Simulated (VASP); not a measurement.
A run of VASP 6.6.1 is set up as follows.

INCAR

```
SYSTEM = Al31N32
PREC = Accurate
ENCUT = 520
EDIFF = 1E-7
ISMEAR = -1
SIGMA = 0.05
LREAL = Auto
LASPH = .TRUE.
NELM = 200
ALGO = Normal
ISIF = 2
LWAVE = .FALSE.
LCHARG = .FALSE.
ISPIN = 2
MAGMOM = 0 0 0 0 0 0 0 0 0 0 0 0 0 0 0 0 0 0 0 0 0 0 0 0 0 0 0 0 0 0 0 0 0 0 0 0 0 0 0.25 0 0.25 0 0 0 0 0 0 0 0 0.25 0 0 0 0 0 0 0 0 0 0.25 0 0 0
LORBIT = 11
NUPDOWN = 1.0
GGA = PS
IBRION = 2
NSW = 100
EDIFFG = -0.03
ISYM = -1
GGA_COMPAT = .FALSE.
NELMIN = 4
KPAR = 1
```

KPOINTS

```
explicit points
1
Reciprocal
  0.25000000   0.25000000   0.25000000 1
```

The input POSCAR:

```
Al31N32
1.0
    8.7554440000      0.0000000000      0.0000000000
    0.0000000000      8.7554440000      0.0000000000
    0.0000000000      0.0000000000      8.7554440000
Al N
31 32
Direct
    0.0011440000      0.0009130000      0.0013960000
    0.9978120000      0.0036240000      0.4995440000
    0.9959190000      0.4995650000      0.0033120000
    0.0012200000      0.5042600000      0.5047470000
    0.4993330000      0.9970160000      0.0010150000
    0.5040510000      0.0001040000      0.5009320000
    0.4992250000      0.4956830000      0.9953800000
    0.2514440000      0.2488870000      0.9992330000
    0.2505530000      0.2444000000      0.5012900000
    0.2481840000      0.7553300000      0.0000060000
    0.2499050000      0.7502650000      0.5016630000
    0.7480290000      0.2497900000      0.9964220000
    0.7489200000      0.2501570000      0.5030980000
    0.7518960000      0.7470020000      0.0018740000
    0.7511050000      0.7524450000      0.4998690000
    0.2500050000      0.0041390000      0.2480050000
    0.2539490000      0.9978780000      0.7469490000
    0.2511820000      0.4961620000      0.2505900000
    0.2515890000      0.5010630000      0.7520440000
    0.7485090000      0.9996570000      0.2509510000
    0.7513630000      0.9988290000      0.7508790000
    0.7494840000      0.5064070000      0.2501390000
    0.7453120000      0.4962980000      0.7509940000
    0.0031090000      0.2507850000      0.2502240000
    0.0020540000      0.2478680000      0.7494060000
    0.0004330000      0.7510200000      0.2479780000
    0.0001470000      0.7491860000      0.7496290000
    0.4982330000      0.2514130000      0.2526580000
    0.4990990000      0.2466760000      0.7481800000
    0.5046870000      0.7483460000      0.2541890000
    0.4990910000      0.7488390000      0.7553740000
    0.1209270000      0.1258920000      0.1233490000
    0.1239180000      0.1272740000      0.6274830000
    0.1222310000      0.6230010000      0.1248490000
    0.1231220000      0.6261280000      0.6300470000
    0.6305290000      0.1258000000      0.1217760000
    0.6247720000      0.1203720000      0.6243710000
    0.6288800000      0.6238610000      0.1226760000
    0.6283020000      0.6263350000      0.6261020000
    0.3752710000      0.3697670000      0.1249060000
    0.3740390000      0.3750720000      0.6248150000
    0.3747610000      0.8785940000      0.1245520000
    0.3756540000      0.8751160000      0.6264130000
    0.8736100000      0.3772020000      0.1212990000
    0.8756970000      0.3716200000      0.6229430000
    0.8773970000      0.8742250000      0.1259490000
    0.8781300000      0.8721770000      0.6262300000
    0.3752690000      0.1259990000      0.3704200000
    0.3727960000      0.1234220000      0.8752690000
    0.3742430000      0.6261970000      0.3759660000
    0.3785170000      0.6253310000      0.8771220000
    0.8716560000      0.1226140000      0.3754020000
    0.8754750000      0.1292540000      0.8749700000
    0.8777410000      0.6223270000      0.3751640000
    0.8785550000      0.6204050000      0.8722120000
    0.1170440000      0.3719070000      0.3737430000
    0.1287510000      0.3769320000      0.8750920000
    0.1234390000      0.8687690000      0.3722430000
    0.1268820000      0.8724960000      0.8766780000
    0.6248820000      0.3752000000      0.3762320000
    0.6240860000      0.3740430000      0.8746480000
    0.6250540000      0.8786150000      0.3755460000
    0.6247840000      0.8749680000      0.8702560000
```

Potentials or basis: VASP PAW PBE potentials, release 64 (Al, N).

Run with:

```bash
$ cat potpaw_PBE.64/Al/POTCAR potpaw_PBE.64/N/POTCAR > POTCAR
$ mpirun -np 4 vasp_std > vasp.out
```

Question: Predict the energy gained by relaxing.

Answer: 26.1 meV/atom.

The path:
```tsv
step	energy change (eV)	largest force (eV/Å)	pressure (GPa)
1	0.0000	1.7417	0.12
2	-1.0695	1.0966	0.33
3	-1.2126	1.1678	0.10
4	-1.2161	1.1903	0.07
5	-1.4303	0.8164	0.42
6	-1.4308	0.8041	0.44
7	-1.5605	0.4273	0.73
8	-1.5697	0.3242	0.84
9	-1.6193	0.1628	1.01
10	-1.6202	0.1913	1.04
11	-1.6383	0.1052	1.13
12	-1.6383	0.1048	1.13
13	-1.6428	0.0528	1.17
14	-1.6428	0.0479	1.16
15	-1.6437	0.0397	1.17
16	-1.6437	0.0266	1.17
```

Caveat: the PAW data sets were made with another functional, which shifts forces and pressure a little; the total moment is fixed, so each spin has its own Fermi level and the state may be an excited one.

Run time: the PBEsol relaxation behind this (63 atoms in its input) took 23 min on 4 MPI ranks of Intel Xeon 6975P-C (Granite Rapids). The host was shared with other jobs.
